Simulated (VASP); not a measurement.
InGaAs3, 10 atoms in the cell. The structure is hexagonal, space group P6_3/mmc (No. 194). Conventional cell: a = 3.919 Å, b = 3.919 Å, c = 14.252 Å, α = 90.00°, β = 90.00°, γ = 120.00°. Within 3.1 Å of As (site symmetry 3m) lie 1 Ga at 2.31 Å and 3 In at 2.58 Å. As (site symmetry -6m2) has 3 Ga at 2.26 Å within 3.0 Å. Within 3.0 Å of Ga (site symmetry -6m2) lie 5 As at 2.26 to 2.31 Å. In (site symmetry -3m) has 6 As at 2.58 Å within 3.4 Å. 

```yaml
Program: VASP 6.6.1
Task: single point
Functional: PBEsol
Potentials_or_basis: VASP PAW PBE potentials, release 64 (As, Ga_d, In_d)
Cutoff: 500 eV
k_mesh: 10 × 10 × 3
Occupations: fermi-dirac, width 0.0158 eV
Spin: no spin polarisation
Dipole_correction: no
Further_INCAR_settings: ALGO = Normal; EDIFF = 1e-06; NBANDS = 52
```

Potentials or basis: VASP PAW PBE potentials, release 64 (As, Ga_d, In_d).

Run with:

```sh
$ cat potpaw_PBE.64/As/POTCAR potpaw_PBE.64/Ga_d/POTCAR potpaw_PBE.64/In_d/POTCAR > POTCAR
$ mpirun -np 1 vasp_std > vasp.out
```

Hardware: 1 thread of Oxide Virtual Turin-like Processor, with other jobs on the host.

Q: Estimate the wall time of this run.

A: It took 6 min on 1 thread of Oxide Virtual Turin-like Processor, on a shared host, peak memory 0.4 GiB. Counts: scf iterations 14, k points 28.
